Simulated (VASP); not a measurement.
# Fe (Fd-3m) in VASP: further runs

The runs below take Fe through single point, with LDA.

Everything below comes from runs of VASP 6.6.1. Logs are shortened: lines on timing, memory, paths and dates and some standing lists are left out, and cuts for length are marked.

## (1) The cell of the first run

The structure is cubic, space group Fd-3m (No. 227). Conventional cell: a = 4.754 Å, b = 4.754 Å, c = 4.754 Å, α = 90.00°, β = 90.00°, γ = 90.00°. Fe (site symmetry -43m) has 4 Fe at 2.06 Å within 2.7 Å.

This isn't the form of Fe at room conditions, which is bcc.

## (2) Single point, LDA, collinear spin, antiferromagnetic start

INCAR

```
PREC     = Accurate       # precision mode
ENCUT    = 690            # plane-wave cutoff, eV
EDIFF    = 1E-6           # SCF threshold, eV
ISMEAR   = -1             # smearing method
SIGMA    = 0.05           # smearing width, eV
LREAL    = F              # projectors in reciprocal space
LASPH    = T              # aspherical terms in the spheres
NELM     = 200            # most SCF steps
ALGO     = Normal         # electronic algorithm
ISIF     = 2              # what is computed and relaxed
LWAVE    = F              # write WAVECAR
LCHARG   = F              # write CHGCAR
ISPIN    = 2              # spin polarisation
MAGMOM   = 2.5 -2.5       # initial moments
LORBIT   = 11             # projections on sites
LMAXMIX  = 4              # l up to which the mixer works
NBANDS   = 27             # bands
GGA_COMPAT= F
```

KPOINTS

```
Automatic mesh
0
Gamma
  11 11 11
```

POSCAR

```
Fe
1.0
    0.0000000000      2.3772071574      2.3772071574
    2.3772071574      0.0000000000      2.3772071574
    2.3772071574      2.3772071574      0.0000000000
Fe
2
Direct
    0.1250000000      0.1250000000      0.1250000000
    0.8750000000      0.8750000000      0.8750000000
```

Potentials or basis: VASP PAW LDA potentials, release 64 (Fe_sv).

On the command line:

```bash
cat potpaw_LDA.64/Fe_sv/POTCAR > POTCAR
mpirun -np 1 vasp_std > vasp.out
```

OUTCAR:

```text
PREC = Accurate
   ENCUT = 690
   EDIFF = 1E-6
   ISMEAR = -1
   LREAL = F
   LASPH = T
   NELM = 200
   ISIF = 2
   ISPIN = 2
   LORBIT = 11

 ion  position               nearest neighbor table
   1  0.125  0.125  0.125-   2 2.06   2 2.06   2 2.06   2 2.06
   2  0.875  0.875  0.875-   1 2.06   1 2.06   1 2.06   1 2.06

  LATTYP: Found a face centered cubic cell.
 ALAT       =     4.7544143148

  Lattice vectors:

 A1 = (   0.0000000000,   2.3772071574,   2.3772071574)
 A2 = (   2.3772071574,   0.0000000000,   2.3772071574)
 A3 = (   2.3772071574,   2.3772071574,   0.0000000000)

Analysis of symmetry for initial positions (statically):
=====================================================================
 Subroutine PRICEL returns:
 Original cell was already a primitive cell.

 Routine SETGRP: Setting up the symmetry group for a
 face centered cubic supercell.

 Subroutine GETGRP returns: Found 48 space group operations
 (whereof 12 operations were pure point group operations)
 out of a pool of 48 trial point group operations.

The static configuration has the point symmetry D_3d.
 The point group associated with its full space group is O_h .

Analysis of symmetry for dynamics (positions and initial velocities):
=====================================================================
 Subroutine PRICEL returns:
 Original cell was already a primitive cell.

 Routine SETGRP: Setting up the symmetry group for a
 face centered cubic supercell.

 Subroutine GETGRP returns: Found 48 space group operations
 (whereof 12 operations were pure point group operations)
 out of a pool of 48 trial point group operations.

The dynamic configuration has the point symmetry D_3d.
 The point group associated with its full space group is O_h .

Analysis of structural, dynamic, and magnetic symmetry:
=====================================================================
 Subroutine PRICEL returns:
 Original cell was already a primitive cell.

 Routine SETGRP: Setting up the symmetry group for a
 face centered cubic supercell.

 Subroutine GETGRP returns: Found 48 space group operations
 (whereof 12 operations were pure point group operations)
 out of a pool of 48 trial point group operations.

The overall configuration has the point symmetry D_3d.
 The point group associated with its full space group is O_h .

 Subroutine INISYM returns: Found 48 space group operations
 (whereof 12 operations are pure point group operations),
 and found     1 'primitive' translations

----------------------------------------------------------------------------------------

                                     Primitive cell

  volume of cell :      26.8677

  direct lattice vectors                    reciprocal lattice vectors
     0.000000000  2.377207157  2.377207157    -0.210330849  0.210330849  0.210330849
     2.377207157  0.000000000  2.377207157     0.210330849 -0.210330849  0.210330849
     2.377207157  2.377207157  0.000000000     0.210330849  0.210330849 -0.210330849

  length of vectors
     3.361878603  3.361878603  3.361878603     0.364303717  0.364303717  0.364303717

  position of ions in fractional coordinates (direct lattice)
     0.125000000  0.125000000  0.125000000
     0.875000000  0.875000000  0.875000000

  ion indices of the primitive-cell ions
   primitive index   ion index
                 1           1
                 2           2

----------------------------------------------------------------------------------------

 KPOINTS: Automatic mesh

Automatic generation of k-mesh.
 Grid dimensions read from file:
 generate k-points for:   11   11   11

 Generating k-lattice:

  Cartesian coordinates                     Fractional coordinates (reciprocal lattice)
    -0.019120986  0.019120986  0.019120986     0.090909091  0.000000000  0.000000000
     0.019120986 -0.019120986  0.019120986     0.000000000  0.090909091  0.000000000
     0.019120986  0.019120986 -0.019120986     0.000000000  0.000000000  0.090909091

  Length of vectors
     0.033118520  0.033118520  0.033118520

  Shift w.r.t. Gamma in fractional coordinates (k-lattice)
     0.000000000  0.000000000  0.000000000

 Subroutine IBZKPT returns following result:
 ===========================================

 Found     56 irreducible k-points:

 Following reciprocal coordinates:
            Coordinates               Weight
  0.000000  0.000000  0.000000      1.000000
  0.090909  0.000000  0.000000      8.000000
  0.181818  0.000000  0.000000      8.000000
  0.272727  0.000000  0.000000      8.000000
  0.363636  0.000000  0.000000      8.000000
  0.454545  0.000000  0.000000      8.000000
[... 16 lines left out ...]
 -0.272727  0.181818  0.000000     24.000000
 -0.181818  0.181818  0.000000     12.000000
 [... further k-points ...]
   k-points           NKPTS =     56   k-points in BZ     NKDIM =     56   number of bands    NBANDS=     27
   number of dos      NEDOS =    301   number of ions     NIONS =      2
[... 79 lines left out ...]
      3     -43.8799      1.00000
      4     -43.8799      1.00000
      5     -43.8799      1.00000
      6     -43.1365      1.00000
[... 19 lines left out ...]
     26      25.4531      0.00000
     27      27.0828      0.00000

 k-point     2 :       0.0909    0.0000    0.0000
  band No.  band energies     occupation
      1     -77.1259      1.00000
      2     -76.6080      1.00000
      3     -43.8875      1.00000
      4     -43.8875      1.00000
      5     -43.8793      1.00000
      6     -43.1388      1.00000
[... 19 lines left out ...]
     26      26.7657      0.00000
     27      27.6470      0.00000

 k-point     3 :       0.1818    0.0000    0.0000
  band No.  band energies     occupation
      1     -77.1032      1.00000
      2     -76.6314      1.00000
      3     -43.9071      1.00000
      4     -43.9071      1.00000
      5     -43.8781      1.00000
      6     -43.1431      1.00000
[... 594 lines left out ...]
      1     -77.0199      1.00000
      2     -76.7164      1.00000
      3     -44.0190      1.00000
      4     -43.9547      1.00000
      5     -43.7938      1.00000
      6     -43.2292      1.00000
[... 19 lines left out ...]
     26      28.0178      0.00000
     27      29.4159      0.00000

 k-point    24 :      -0.1818    0.1818    0.0000
  band No.  band energies     occupation
      1     -77.0568      1.00000
      2     -76.6789      1.00000
      3     -43.9860      1.00000
      4     -43.9304      1.00000
      5     -43.8263      1.00000
      6     -43.1959      1.00000
[... 19 lines left out ...]
     26      27.1475      0.00000
     27      28.3021      0.00000

 [... further k-points ...]

 spin component 2

 k-point     1 :       0.0000    0.0000    0.0000
  band No.  band energies     occupation
      1     -77.1339      1.00000
      2     -76.5998      1.00000
      3     -43.8799      1.00000
      4     -43.8799      1.00000
      5     -43.8799      1.00000
      6     -43.1365      1.00000
[... 19 lines left out ...]
     26      25.4531      0.00000
     27      27.0828      0.00000

 k-point     2 :       0.0909    0.0000    0.0000
  band No.  band energies     occupation
      1     -77.1259      1.00000
      2     -76.6080      1.00000
      3     -43.8875      1.00000
      4     -43.8875      1.00000
      5     -43.8793      1.00000
      6     -43.1388      1.00000
[... 19 lines left out ...]
     26      26.7657      0.00000
     27      27.6470      0.00000

 k-point     3 :       0.1818    0.0000    0.0000
  band No.  band energies     occupation
      1     -77.1032      1.00000
      2     -76.6314      1.00000
      3     -43.9071      1.00000
      4     -43.9071      1.00000
      5     -43.8781      1.00000
      6     -43.1431      1.00000
[... 594 lines left out ...]
      1     -77.0199      1.00000
      2     -76.7164      1.00000
      3     -44.0190      1.00000
      4     -43.9547      1.00000
      5     -43.7938      1.00000
      6     -43.2292      1.00000
[... 19 lines left out ...]
     26      28.0178      0.00000
     27      29.4159      0.00000

 k-point    24 :      -0.1818    0.1818    0.0000
  band No.  band energies     occupation
      1     -77.0568      1.00000
      2     -76.6789      1.00000
      3     -43.9860      1.00000
      4     -43.9304      1.00000
      5     -43.8263      1.00000
      6     -43.1959      1.00000
[... 19 lines left out ...]
     26      27.1475      0.00000
     27      28.3021      0.00000

 [... further k-points ...]

------------------------ aborting loop because EDIFF is reached ----------------------------------------

  FORCE on cell =-STRESS in cart. coord.  units (eV):
  Direction    XX          YY          ZZ          XY          YZ          ZX
  --------------------------------------------------------------------------------------
  -------------------------------------------------------------------------------------
  Total       -0.1419037     -0.1419037     -0.1419037     -0.0000000      0.0000000      0.0000000
  in kB       -8.4620022     -8.4620022     -8.4620022     -0.0000000      0.0000000      0.0000000
  external PRESSURE =      -8.4620022 kB  Pullay stress =       0.0000000 kB

 VOLUME and BASIS-vectors are now :
 -----------------------------------------------------------------------------
  energy-cutoff  :      690.00
  volume of cell :       26.87
      direct lattice vectors                 reciprocal lattice vectors
     0.000000000  2.377207157  2.377207157    -0.210330849  0.210330849  0.210330849
     2.377207157  0.000000000  2.377207157     0.210330849 -0.210330849  0.210330849
     2.377207157  2.377207157  0.000000000     0.210330849  0.210330849 -0.210330849

 POSITION                                       TOTAL-FORCE (eV/Angst)
 -----------------------------------------------------------------------------------
      0.59430      0.59430      0.59430         0.000000     -0.000000     -0.000000
      4.16011      4.16011      4.16011        -0.000000      0.000000      0.000000
 -----------------------------------------------------------------------------------
    total drift:                               -0.000000      0.000000      0.000000

  FREE ENERGIE OF THE ION-ELECTRON SYSTEM (eV)
  ---------------------------------------------------
  free  energy   TOTEN  =       -16.3624879142 eV

  energy  without entropy=      -16.3425612549  energy(sigma->0) =      -16.35252458

 total charge

# of ion       s       p       d       tot
------------------------------------------
    1        2.252   6.024   5.703  13.978
    2        2.252   6.024   5.703  13.978
--------------------------------------------------
tot          4.503  12.048  11.405  27.956

 magnetization (x)

# of ion       s       p       d       tot
------------------------------------------
    1       -0.000   0.000  -0.000  -0.000
    2        0.000  -0.000   0.000   0.000
--------------------------------------------------
tot          0.000   0.000   0.000   0.000
```

Run time: 3.3 min. Hardware: 1 thread of Intel Xeon Platinum 8259CL at 2.50GHz (Skylake/Cascade Lake), shared host; peak memory 0.21 GiB.

Results:

```yaml
Free_energy: -16.3625 eV
Pressure: -0.8 GPa
Band_gap_on_the_k_mesh: zero (filled and empty bands overlap)
Net_moment: 0.00 μB per cell
Valence_electrons_inside_the_program's_atomic_spheres: Fe 13.98
```

Caveat: the moments typed at the start vanished in this run.

## (3) Single point, LDA, collinear spin, antiferromagnetic start (13.43 Å³/atom)

INCAR

```
SYSTEM = Fe
ALGO     = Normal         ! electronic algorithm
EDIFF    = 1E-6           ! SCF threshold, eV
ENCUT    = 690            ! plane-wave cutoff, eV
GGA_COMPAT= .FALSE.      
ISIF     = 2              ! what is computed and relaxed
ISMEAR   = -1             ! smearing method
ISPIN    = 2              ! spin polarisation
LASPH    = .TRUE.         ! aspherical terms in the spheres
LCHARG   = .FALSE.        ! write CHGCAR
LMAXMIX  = 4              ! l up to which the mixer works
LORBIT   = 11             ! projections on sites
LREAL    = .FALSE.        ! projectors in reciprocal space
LWAVE    = .FALSE.        ! write WAVECAR
MAGMOM   = 2.5 -2.5       ! initial moments
NBANDS   = 27             ! bands
NELM     = 200            ! most SCF steps
PREC     = Accurate       ! precision mode
SIGMA    = 0.05           ! smearing width, eV
```

KPOINTS

```
k-points
0
G
  13 13 13
  0 0 0
```

POSCAR is that of step 2.

Potentials or basis: VASP PAW LDA potentials, release 64 (Fe_sv).

On the command line:

```bash
cat potpaw_LDA.64/Fe_sv/POTCAR > POTCAR
mpirun -np 1 vasp_std > vasp.out
```

Run time: 7.3 min. Hardware: 1 thread of AMD EPYC, shared host; peak memory 0.2 GiB.

It converged, with:

| Item | Value |
| --- | --- |
| Free energy | -16.3635 eV |
| Pressure | -0.9 GPa |
| Band gap on the k mesh | zero (filled and empty bands overlap) |
| Net moment | 0.00 μB per cell |
| Valence electrons inside the program's atomic spheres | Fe 13.98 |

Levels at points of the mesh, in eV from the Fermi level:
Spin up:
| k point | band 14 | band 15 | band 16 | band 17 | band 18 | band 19 |
| --- | --- | --- | --- | --- | --- | --- |
| (0.00, 0.00, 0.00) | -2.65 | -0.43 | -0.43 | -0.43 | 1.41 | 1.41 |
Spin down:
| k point | band 12 | band 13 | band 14 | band 15 | band 16 | band 17 | band 18 | band 19 | band 20 | band 21 |
| --- | --- | --- | --- | --- | --- | --- | --- | --- | --- | --- |
| (0.00, 0.00, 0.00) | -2.65 | -2.65 | -2.65 | -0.43 | -0.43 | -0.43 | 1.41 | 1.41 | 15.04 | 15.04 |

Caveat: the moments typed at the start vanished in this run.

## (4) Single point, LDA, collinear spin, antiferromagnetic start (12.90 Å³/atom)

This run uses another cell than the first one, of 12.90 Å³/atom.

INCAR

```
SYSTEM = Fe
PREC = Accurate
ENCUT = 690
EDIFF = 1E-6
ISMEAR = -1
SIGMA = 0.05
LREAL = .False.
LASPH = .True.
NELM = 200
ALGO = Normal
ISIF = 2
LWAVE = .False.
LCHARG = .False.
ISPIN = 2
MAGMOM = 2.5 -2.5
LORBIT = 11
LMAXMIX = 4
NBANDS = 27
GGA_COMPAT = .False.
```

KPOINTS

```
Automatic mesh
0
Gamma
  13 13 13
  0 0 0
```

POSCAR

```
Fe
1.0
    0.0000000000      2.3450787979      2.3450787979
    2.3450787979      0.0000000000      2.3450787979
    2.3450787979      2.3450787979      0.0000000000
Fe
2
Direct
    0.1250000000      0.1250000000      0.1250000000
    0.8750000000      0.8750000000      0.8750000000
```

On the command line:

```bash
cat potpaw_LDA.64/Fe_sv/POTCAR > POTCAR
mpirun -np 1 vasp_std > vasp.out
```

It took 94 s on 1 thread of Intel Xeon Platinum 8559C (Emerald Rapids), shared host; peak memory 0.22 GiB.

It converged, with:

| Item | Value |
| --- | --- |
| Free energy | -16.3367 eV |
| Pressure | 7.5 GPa |
| Band gap on the k mesh | zero (filled and empty bands overlap) |
| Net moment | 0.00 μB per cell |
| Valence electrons inside the program's atomic spheres | Fe 14.02 |

Levels at points of the mesh, in eV from the Fermi level:
Spin up:
```tsv
k point	band 13	band 14	band 15	band 16	band 17	band 18	band 19	band 20
(0.00, 0.00, 0.00)	-2.77	-2.77	-0.45	-0.45	-0.45	1.50	1.50	15.44
```
Spin down:
```csv
k point,band 14,band 15,band 16,band 17,band 18,band 19
"(0.00, 0.00, 0.00)",-2.77,-0.45,-0.45,-0.45,1.50,1.50
```

Caveat: the cell stands under pressure; the moments typed at the start vanished in this run.

## (5) Single point, LDA, collinear spin, antiferromagnetic start (12.36 Å³/atom)

This run uses another cell than the first one, of 12.36 Å³/atom.

INCAR

```
ALGO = Normal
EDIFF = 1E-6
ENCUT = 690
GGA_COMPAT = F
ISIF = 2
ISMEAR = -1
ISPIN = 2
LASPH = T
LCHARG = T
LELF = T
LMAXMIX = 4
LORBIT = 11
LREAL = F
LVHAR = T
LWAVE = F
MAGMOM = 2.5 -2.5
NBANDS = 27
NELM = 200
PREC = Accurate
SIGMA = 0.05
```

KPOINTS

```
k-points
0
Gamma
  13 13 13
```

POSCAR

```
Fe
1.0
    0.0000000000      2.3120451189      2.3120451189
    2.3120451189      0.0000000000      2.3120451189
    2.3120451189      2.3120451189      0.0000000000
Fe
2
Direct
    0.1250000000      0.1250000000      0.1250000000
    0.8750000000      0.8750000000      0.8750000000
```

On the command line:

```bash
cat potpaw_LDA.64/Fe_sv/POTCAR > POTCAR
mpirun -np 1 vasp_std > vasp.out
```

It took 1.9 min on 1 thread of Intel Xeon Platinum 8488C (Sapphire Rapids), shared host; peak memory 0.22 GiB.

Results (log left out):

```
Free energy                                           : -16.2462 eV
Pressure                                              : 18.0 GPa
Band gap on the k mesh                                : zero (filled and empty bands overlap)
Net moment                                            : 0.00 μB per cell
Valence electrons inside the program's atomic spheres : Fe 14.06
```

Levels at points of the mesh, in eV from the Fermi level:
Spin up:
```tsv
k point	band 12	band 13	band 14	band 15	band 16	band 17	band 18	band 19	band 20	band 21
(0.00, 0.00, 0.00)	-2.89	-2.89	-2.89	-0.47	-0.47	-0.47	1.59	1.59	15.85	15.85
```
Spin down:
| k point | band 12 | band 13 | band 14 | band 15 | band 16 | band 17 | band 18 | band 19 | band 20 | band 21 |
| --- | --- | --- | --- | --- | --- | --- | --- | --- | --- | --- |
| (0.00, 0.00, 0.00) | -2.89 | -2.89 | -2.89 | -0.47 | -0.47 | -0.47 | 1.59 | 1.59 | 15.85 | 15.85 |

Caveat: the cell stands under pressure; the moments typed at the start vanished in this run.

## (6) Single point, LDA, collinear spin, ferromagnetic start

INCAR

```
SYSTEM = Fe
ALGO = Normal ; EDIFF = 1E-6
ENCUT = 690 ; GGA = CA
GGA_COMPAT = .False. ; ISIF = 2
ISMEAR = -1 ; ISPIN = 2
LASPH = .True. ; LCHARG = .False.
LMAXMIX = 4 ; LORBIT = 11
LREAL = .False. ; LWAVE = .False.
MAGMOM = 2.5 2.5 ; NBANDS = 27
NELM = 200 ; PREC = Accurate
SIGMA = 0.05
```

KPOINTS

```
k-points
0
Gamma
  11 11 11
  0 0 0
```

POSCAR

```
Fe
1.0
    0.0000000000      2.3772073728      2.3772073728
    2.3772073728      0.0000000000      2.3772073728
    2.3772073728      2.3772073728      0.0000000000
Fe
2
Direct
    0.1250000000      0.1250000000      0.1250000000
    0.8750000000      0.8750000000      0.8750000000
```

Potentials or basis: VASP PAW LDA potentials, release 64 (Fe_sv).

On the command line:

```bash
cat potpaw_LDA.64/Fe_sv/POTCAR > POTCAR
mpirun -np 1 vasp_std > vasp.out
```

Wall time 2.2 min (1 thread of Intel Xeon Platinum 8259CL at 2.50GHz (Skylake/Cascade Lake), shared host); peak memory 0.2 GiB.

The run converged. Its results:

- Free energy: -16.3625 eV
- Pressure: -0.9 GPa
- Band gap on the k mesh: zero (filled and empty bands overlap)
- Net moment: 0.00 μB per cell
- Valence electrons inside the program's atomic spheres: Fe 13.98

Levels at points of the mesh, in eV from the Fermi level:
Spin up:
```csv
k point,band 13,band 14,band 15,band 16,band 17,band 18,band 19,band 20
"(0.00, 0.00, 0.00)",-2.65,-2.65,-0.44,-0.44,-0.44,1.40,1.40,15.03
```
Spin down:
```tsv
k point	band 12	band 13	band 14	band 15	band 16	band 17	band 18	band 19	band 20	band 21
(0.00, 0.00, 0.00)	-2.65	-2.65	-2.65	-0.44	-0.44	-0.44	1.40	1.40	15.03	15.03
```

Caveat: the moments typed at the start vanished in this run.
